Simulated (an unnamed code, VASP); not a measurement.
ScAl3N4 in VASP and in the unnamed code

```
Sc Al N
1.0
    -3.20861    0.00000    0.00000
     0.00000    5.60377   -0.00223
     1.60431   -2.79986   -5.03871
Sc Al N
1 3 4
Direct
  0.02361 0.35621 0.04721
  0.52211 0.85623 0.04423
  0.77308 0.43886 0.54615
  0.27116 0.93888 0.54232
  0.78473 0.11738 0.56947
  0.28601 0.62026 0.57201
  0.53897 0.20042 0.07794
  0.03633 0.70777 0.07266
```

Change from the starting cell: polar distortion scaled by 0.25.

Alike in both runs: task single point; functional r2SCAN; k mesh 8 × 6 × 8; no spin polarisation.

```csv
,VASP,unnamed code
version,VASP 6.6.1,unnamed code
potentials or method,"VASP PAW PBE potentials, release 64 (Sc_sv, Al, N)","scalar-relativistic, plane waves, PAW"
plane-wave cutoff (eV),520,500
occupations,"gaussian, width 0.01 eV",fixed
valence electrons in the cell,40,40
```

```tsv
	VASP	unnamed code	unnamed code less VASP
gap on the k mesh at the Fermi level (eV)	2.84	2.82	-0.018
least direct gap on the mesh (eV)	2.84	2.82	-0.018
pressure (GPa)	6.7	6.4	-0.34
traceless stress, the component that is largest in VASP (GPa)	-20.75	-20.18	+0.571
rms of the force components (eV/Å)	1.155	1.106	-0.0493
```

VASP's potentials were made for PBE, not for r2SCAN. Atom by atom the forces differ by 0.051 eV/Å (rms over components).

How long it took:

|  | VASP | unnamed code |
| --- | --- | --- |
| wall time | not given | 8.3 s |
| run on | 1 core | 8 threads |
| processor | virtual AMD Turin | Intel Xeon 6975P-C (Granite Rapids) |
| launch command | `mpirun -np 1 vasp_std > vasp.out` | `dft run input.yaml --threads 8 --pin off --max-ram 22528MiB --backend cpu --events-out ev --progress --plain --runs-dir out` |

Each run was timed once on a shared host, so it is rough. A run may also have computed things that aren't shown. The unnamed code was a development build.
